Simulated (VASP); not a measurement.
# Ni3O4 (C2/m) in VASP: a series of runs

The runs below take Ni3O4 through single point, with PBEsol.

Program: VASP 6.6.1. These are calculated values, not measurements. Logs are shortened: lines on timing, memory, paths and dates and some standing lists are left out, and cuts for length are marked.

### 1 The cell of the first run

The structure is monoclinic, space group C2/m (No. 12). The conventional cell has a = 7.848 Å, b = 5.848 Å, c = 2.847 Å, α = 90.00°, β = 90.00°, γ = 90.00°. Ni (site symmetry -1) has 6 O at 1.97 to 2.09 Å within 2.6 Å. Within 2.5 Å of Ni (site symmetry 2/m) lie 6 O at 1.86 to 1.89 Å. O (site symmetry 2) has 4 Ni at 1.89 to 1.97 Å and 1 O at 2.48 Å within 2.5 Å. O (site symmetry m) has 5 Ni at 1.86 to 2.09 Å within 2.5 Å.

### 2 Single point, PBEsol (atoms displaced along a vibrational mode)

File INCAR:

```
PREC = Accurate ; ENCUT = 520
EDIFF = 1E-6 ; ISMEAR = 0
SIGMA = 0.15 ; LREAL = F
LASPH = T ; NELM = 80
ALGO = Fast ; ISIF = 2
LWAVE = F ; LCHARG = T
GGA = PS ; LELF = T
LVHAR = T ; NBANDS = 36
```

File KPOINTS:

```
regular mesh
0
Gamma
  8 8 14
```

File POSCAR:

```
Ni3O4
1.0
    2.9242323582     -3.9238236797      0.0000000000
    2.9242323582      3.9238236797      0.0000000000
    0.0000000000      0.0000000000      2.8472645958
Ni O
3 4
Direct
    0.5000000000      0.0000000000      0.5000000000
    0.0000000000      0.5000000000      0.5000000000
    0.0000000000      0.0000000000      0.0000000000
    0.7878888826      0.7878888826      0.5000000000
    0.2121111174      0.2121111174      0.5000000000
    0.2371644473      0.7628355527     -0.0228289285
    0.7628355527      0.2371644473      0.0228289285
```

Potentials or basis: VASP PAW PBE potentials, release 64 (Ni, O).

Run with:

```console
> cat potpaw_PBE.64/Ni/POTCAR potpaw_PBE.64/O/POTCAR > POTCAR
> mpirun -np 1 vasp_std > vasp.out
```

OUTCAR:

```text
PREC = Accurate
   ENCUT = 520
   EDIFF = 1E-6
   ISMEAR = 0
   LREAL = F
   LASPH = T
   NELM = 80
   ISIF = 2
   GGA = PS

 ion  position               nearest neighbor table
   1  0.500  0.000  0.500-   4 1.97   5 1.97   6 2.00   7 2.00   7 2.09   6 2.09   3 2.83   3 2.83
                             3 2.83   3 2.83   2 2.92   2 2.92
   2  0.000  0.500  0.500-   4 1.97   5 1.97   6 2.00   7 2.00   7 2.09   6 2.09   3 2.83   3 2.83
                             3 2.83   3 2.83   1 2.92   1 2.92
   3  0.000  0.000  0.000-   6 1.86   7 1.86   4 1.89   5 1.89   4 1.89   5 1.89   1 2.83   2 2.83
                             1 2.83   2 2.83   2 2.83   2 2.83   1 2.83   1 2.83
   4  0.788  0.788  0.500-   3 1.89   3 1.89   1 1.97   2 1.97
   5  0.212  0.212  0.500-   3 1.89   3 1.89   1 1.97   2 1.97
   6  0.237  0.763  0.977-   3 1.86   2 2.00   1 2.00   2 2.09   1 2.09
   7  0.763  0.237  0.023-   3 1.86   2 2.00   1 2.00   1 2.09   2 2.09

  LATTYP: Found a base centered orthorhombic cell.
 ALAT       =     5.8484647164
 B/A-ratio  =     1.3418303332
 C/A-ratio  =     0.4868396637

  Lattice vectors:

 A1 = (   2.9242323582,  -3.9238236797,   0.0000000000)
 A2 = (   2.9242323582,   3.9238236797,   0.0000000000)
 A3 = (   0.0000000000,   0.0000000000,   2.8472645958)

Analysis of symmetry for initial positions (statically):
=====================================================================
 Subroutine PRICEL returns:
 Original cell was already a primitive cell.

 Routine SETGRP: Setting up the symmetry group for a
 base centered orthorhombic supercell.

 Subroutine GETGRP returns: Found  4 space group operations
 (whereof  4 operations were pure point group operations)
 out of a pool of  8 trial point group operations.

The static configuration has the point symmetry C_2h.

Analysis of symmetry for dynamics (positions and initial velocities):
=====================================================================
 Subroutine PRICEL returns:
 Original cell was already a primitive cell.

 Routine SETGRP: Setting up the symmetry group for a
 base centered orthorhombic supercell.

 Subroutine GETGRP returns: Found  4 space group operations
 (whereof  4 operations were pure point group operations)
 out of a pool of  8 trial point group operations.

The dynamic configuration has the point symmetry C_2h.

 Subroutine INISYM returns: Found  4 space group operations
[... 109 lines left out ...]
   EDIFFG = 0.1E-04   stopping-criterion for IOM
   NSW    =      0    number of steps for IOM
   IBRION =     -1    ionic relax: 0-MD 1-quasi-New 2-CG
   NFREE  =      0    steps in history (QN), initial steepest desc. (CG)
   ISIF   =      2    stress and relaxation
   ISYM   =      2    0-nonsym 1-usesym 2-fastsym
   POTIM  = 0.5000    time-step for ionic-motion
   TEBEG  =    0.0;   TEEND  =   0.0 temperature during run
   PSTRESS=    0.0 pullay stress
   NELECT =      54.0000    total number of electrons
   NUPDOWN=      -1.0000    fix difference up-down
   EMIN   =  10.00;   EMAX   =-10.00  energy-range for DOS
   EFERMI =   0.00;   METHOD = LEGACY
   ISMEAR =     0;   SIGMA  =   0.15  broadening in eV -4-tet -1-fermi 0-gaus
   EFERMI_NEDOS =   21; number of points for ismear=-14 and -15
   IALGO  =     68    algorithm
   IMIX   =      4    mixing-type and parameters
     AMIX     =   0.40;   BMIX     =  1.00
     AMIX_MAG =   1.60;   BMIX_MAG =  1.00
  volume/ion in A,a.u.               =       9.33        62.99
  Fermi-wavevector in a.u.,A,eV,Ry     =   1.536313  2.903210 32.113252  2.360257
  Thomas-Fermi vector in A             =   2.642979
   LORBIT       =      0    0 simple, 1 ext, 2 COOP (PROOUT), +10 PAW based schemes
   GGA     = PS    functional components
   LHFCALC =     F    Hartree Fock is set to
   AEXX    =    0.0000 exact exchange contribution
   IVDW    =     0    specifies the selected vdW correction
   LEPSILON=     F    determine dielectric tensor
   LRPA    =     F    only Hartree local field effects (RPA)
 non-spin polarized calculation
 RMM-DIIS sequential band-by-band and
 Gauss-broadening in eV      SIGMA  =   0.15
  energy-cutoff  :      520.00
  volume of cell :       65.34
 maximum number of plane-waves:      1781
   NGX = 19   NGY = 19   NGZ = 11

 number of electron      54.0000039 magnetization

 Free energy of the ion-electron system (eV)
  ---------------------------------------------------
  ext. energy  EPLUGINS =         0.00000000
  ---------------------------------------------------
  free energy    TOTEN  =       -44.25950205 eV

  energy without entropy =      -44.20716855  energy(sigma->0) =      -44.23333530

 E-fermi :   6.4424     XC(G=0): -12.2435

 val. band max:        6.4422338656   @ k =  -0.3750   0.1250   0.4286
 cond. band min:       6.4447867967   @ k =  -0.2500  -0.1250   0.1429
 fundamental gap:      0.0025529311
 Fermi energy:         6.4423828086

 k-point     1 :       0.0000    0.0000    0.0000
  band No.  band energies     occupation
      1     -14.4833      2.00000
      2     -12.7368      2.00000
      3     -12.5495      2.00000
      4     -12.4097      2.00000
      5      -2.2146      2.00000
      6      -1.3421      2.00000
[... 925 lines left out ...]
     35      15.9771      0.00000
     36      17.5168      0.00000

 [... further k-points ...]

------------------------ aborting loop because EDIFF is reached ----------------------------------------

  FORCE on cell =-STRESS in cart. coord.  units (eV):
  Direction    XX          YY          ZZ          XY          YZ          ZX
  --------------------------------------------------------------------------------------
  -------------------------------------------------------------------------------------
  Total        0.1760057      0.0746687      0.3065724      0.0000000     -0.5029958      0.0000000
  in kB        4.3157681      1.8309233      7.5173451      0.0000000    -12.3337674      0.0000000
  external PRESSURE =       4.5546788 kB  Pullay stress =       0.0000000 kB

 VOLUME and BASIS-vectors are now :
 -----------------------------------------------------------------------------
  energy-cutoff  :      520.00
  volume of cell :       65.34
      direct lattice vectors                 reciprocal lattice vectors
     2.924232358 -3.923823680  0.000000000     0.170985045 -0.127426725  0.000000000
     2.924232358  3.923823680  0.000000000     0.170985045  0.127426725  0.000000000
     0.000000000  0.000000000  2.847264596     0.000000000  0.000000000  0.351214285

 POSITION                                       TOTAL-FORCE (eV/Angst)
 -----------------------------------------------------------------------------------
      1.46212     -1.96191      1.42363        -0.000000      0.000000      0.000000
      1.46212      1.96191      1.42363        -0.000000      0.000000      0.000000
      0.00000      0.00000      0.00000         0.000000      0.000000      0.000000
      4.60794      0.00000      1.42363        -0.055249      0.000000      0.000000
      1.24052      0.00000      1.42363         0.055249      0.000000      0.000000
      2.92423      2.06264      2.78226         0.000000     -0.057887      0.004191
      2.92423     -2.06264      0.06500         0.000000      0.057887     -0.004191
 -----------------------------------------------------------------------------------
    total drift:                                0.000000     -0.000000      0.000000

  FREE ENERGIE OF THE ION-ELECTRON SYSTEM (eV)
  ---------------------------------------------------
  free  energy   TOTEN  =       -44.2595020533 eV

  energy  without entropy=      -44.2071685477  energy(sigma->0) =      -44.23333530
```

It took 12 min on 1 thread of Oxide Virtual Turin-like, shared host; peak memory 0.5 GiB.

What came out:

```yaml
Free_energy: -44.2595 eV
Pressure: 0.5 GPa
Largest_force: 0.058 eV/Å
Band_gap_on_the_k_mesh: zero (bands 27 and 28 overlap by 0.37 eV)
```

Forces in eV/Å, atoms in the order of the input:
```
Ni   0.000  0.000  0.000
Ni   0.000  0.000  0.000
Ni   0.000  0.000  0.000
O   -0.055  0.000  0.000
O    0.055  0.000  0.000
O    0.000 -0.058  0.004
O    0.000  0.058 -0.004
```

Levels at points of the mesh, in eV from the Fermi level:
| k point | band 24 | band 25 | band 26 | band 27 | band 28 | band 29 | band 30 | band 31 |
| --- | --- | --- | --- | --- | --- | --- | --- | --- |
| (0.00, 0.00, 0.00) | -1.37 | -1.09 | -0.99 | -0.74 | 0.73 | 1.03 | 1.37 | 1.72 |
| (0.50, 0.00, 0.00) | -1.04 | -0.96 | -0.01 | 0.15 | 0.20 | 0.21 | 0.76 | 0.88 |
| (0.50, 0.50, 0.00) | -1.00 | -0.97 | -0.76 | -0.32 | -0.11 | -0.10 | 0.71 | 1.30 |
| (0.00, 0.00, 0.50) | -0.99 | -0.85 | -0.56 | -0.23 | 0.08 | 0.18 | 0.31 | 1.40 |
| (0.50, 0.00, 0.50) | -0.83 | -0.81 | 0.07 | 0.14 | 0.18 | 0.24 | 0.55 | 0.62 |
| (0.50, 0.50, 0.50) | -1.01 | -0.84 | -0.82 | -0.69 | 0.65 | 0.78 | 1.47 | 1.70 |

Caveat: the cell differs from its parent crystal (atoms displaced along a vibrational mode); the PAW data sets were made with another functional, which shifts forces and pressure a little; the run has no spin polarisation; semilocal functionals often make such compounds metallic where correlation or magnetic order opens a gap, which also shifts bond lengths. Spin polarisation is off, so any magnetic state and its effect on volume and gap are missing.

### 3 Single point, PBEsol (atoms displaced along a vibrational mode)

File INCAR:

```
SYSTEM = Ni3O4
PREC     = Accurate       ! precision mode
ENCUT    = 520            ! plane-wave cutoff, eV
EDIFF    = 1E-6           ! SCF threshold, eV
ISMEAR   = 0              ! smearing method
SIGMA    = 0.15           ! smearing width, eV
LREAL    = .FALSE.        ! projectors in reciprocal space
LASPH    = .TRUE.         ! aspherical terms in the spheres
NELM     = 60             ! most SCF steps
ALGO     = Fast           ! electronic algorithm
ISIF     = 2              ! what is computed and relaxed
LWAVE    = .FALSE.        ! write WAVECAR
LCHARG   = .FALSE.        ! write CHGCAR
GGA      = PS             ! functional
NBANDS   = 36             ! bands
```

File KPOINTS:

```
Automatic mesh
0
G
  8 8 14
  0 0 0
```

POSCAR, as its differences from that of step 2:

```diff
@@ -13,3 +13,3 @@
     0.2121111174      0.2121111174      0.5000000000
-    0.2371644473      0.7628355527     -0.0228289285
-    0.7628355527      0.2371644473      0.0228289285
+    0.2371644473      0.7628355527     -0.0342433928
+    0.7628355527      0.2371644473      0.0342433928
```

Potentials or basis: VASP PAW PBE potentials, release 64 (Ni, O).

Run with:

```console
> cat potpaw_PBE.64/Ni/POTCAR potpaw_PBE.64/O/POTCAR > POTCAR
> mpirun -np 1 vasp_std > vasp.out
```

It took 22 min on 1 thread of Oxide Virtual Turin-like, shared host; peak memory 0.49 GiB.

It converged, with:

```yaml
Free_energy: -44.2587 eV
Pressure: 0.6 GPa
Largest_force: 0.064 eV/Å
Band_gap_on_the_k_mesh: zero (bands 27 and 28 overlap by 0.37 eV)
```

Forces on the atoms (eV/Å):
```
Ni   0.000  0.000  0.000
Ni   0.000  0.000  0.000
Ni   0.000  0.000  0.000
O   -0.059  0.000  0.000
O    0.059  0.000  0.000
O    0.000 -0.060  0.021
O    0.000  0.060 -0.021
```

Stress tensor (GPa, compression positive):
```
 0.77  0.00  0.00
 0.00 -0.03 -1.84
 0.00 -1.84  1.21
```

Levels at points of the mesh, in eV from the Fermi level:
```
           k point  band 25  band 26  band 27  band 28  band 29  band 30
(0.00, 0.00, 0.00)    -1.09    -0.97    -0.74     0.73     1.04     1.35
(0.50, 0.00, 0.00)    -0.95    -0.06     0.13     0.20     0.27     0.78
(0.50, 0.50, 0.00)    -0.95    -0.75    -0.32    -0.11    -0.11     0.71
(0.00, 0.00, 0.50)    -0.86    -0.55    -0.23     0.08     0.18     0.31
(0.50, 0.00, 0.50)    -0.80     0.05     0.15     0.21     0.25     0.53
(0.50, 0.50, 0.50)    -0.84    -0.81    -0.67     0.65     0.78     1.47
```

Caveat: the cell differs from its parent crystal (atoms displaced along a vibrational mode); the PAW data sets were made with another functional, which shifts forces and pressure a little; the run has no spin polarisation; semilocal functionals often make such compounds metallic where correlation or magnetic order opens a gap, which also shifts bond lengths.

### 4 Single point, PBEsol (atoms displaced along a vibrational mode)

File INCAR:

```
SYSTEM = Ni3O4
PREC = Accurate
ENCUT = 520
EDIFF = 1E-6
ISMEAR = 0
SIGMA = 0.15
LREAL = .False.
LASPH = .True.
NELM = 80
ALGO = Fast
ISIF = 2
LWAVE = .False.
LCHARG = .False.
GGA = PS
NBANDS = 36
```

File KPOINTS:

```
Automatic mesh
0
Gamma
  8 8 14
  0 0 0
```

POSCAR, as its differences from that of step 3:

```diff
@@ -13,3 +13,3 @@
     0.2121111174      0.2121111174      0.5000000000
-    0.2371644473      0.7628355527     -0.0342433928
-    0.7628355527      0.2371644473      0.0342433928
+    0.2371644473      0.7628355527     -0.0114144643
+    0.7628355527      0.2371644473      0.0114144643
```

Run with:

```console
> cat potpaw_PBE.64/Ni/POTCAR potpaw_PBE.64/O/POTCAR > POTCAR
> mpirun -np 1 vasp_std > vasp.out
```

It took 24 min on 1 thread of Oxide Virtual Turin-like, shared host; peak memory 0.49 GiB.

Results (log left out):

* Free energy: -44.2595 eV
* Pressure: 0.7 GPa
* Largest force: 0.054 eV/Å
* Band gap on the k mesh: zero (bands 27 and 28 overlap by 0.34 eV)

Forces in eV/Å, atoms in the order of the input:
```
Ni   0.000  0.000  0.000
Ni   0.000  0.000  0.000
Ni   0.000  0.000  0.000
O   -0.051  0.000  0.000
O    0.051  0.000  0.000
O    0.000 -0.054 -0.001
O    0.000  0.054  0.001
```

Stress tensor (GPa, compression positive):
```
 0.56  0.00  0.00
 0.00  0.69 -0.62
 0.00 -0.62  0.82
```

Levels at points of the mesh, in eV from the Fermi level:
```tsv
k point	band 25	band 26	band 27	band 28	band 29	band 30
(0.00, 0.00, 0.00)	-1.10	-1.01	-0.75	0.73	1.04	1.38
(0.50, 0.00, 0.00)	-0.96	0.04	0.15	0.17	0.19	0.74
(0.50, 0.50, 0.00)	-0.98	-0.76	-0.32	-0.12	-0.10	0.71
(0.00, 0.00, 0.50)	-0.85	-0.57	-0.24	0.08	0.19	0.31
(0.50, 0.00, 0.50)	-0.81	0.08	0.14	0.15	0.24	0.56
(0.50, 0.50, 0.50)	-0.84	-0.84	-0.69	0.65	0.78	1.47
```

Caveat: the cell differs from its parent crystal (atoms displaced along a vibrational mode); the PAW data sets were made with another functional, which shifts forces and pressure a little; the run has no spin polarisation; semilocal functionals often make such compounds metallic where correlation or magnetic order opens a gap, which also shifts bond lengths. Spin polarisation is off, so any magnetic state and its effect on volume and gap are missing.

### 5 Overview

| cell | gap on the mesh (eV) | pressure (GPa) | largest force (eV/Å) |
| --- | --- | --- | --- |
| as given, atomic positions A | none | 0.5 | 0.06 |
| as given, atomic positions B | none | 0.6 | 0.06 |
| as given, atomic positions C | none | 0.7 | 0.05 |

Alike in all rows: task single point; level PBEsol; potentials or basis VASP PAW PBE potentials, release 64 (Ni, O); no spin polarisation; k mesh 8 × 8 × 14; cutoff (eV) 520; smearing gaussian 0.15 eV.

Caveats: the PAW data sets were made with another functional, which shifts forces and pressure a little; the run has no spin polarisation; semilocal functionals often make such compounds metallic where correlation or magnetic order opens a gap, which also shifts bond lengths.

Absolute energies hang on the potentials; compare differences alone.
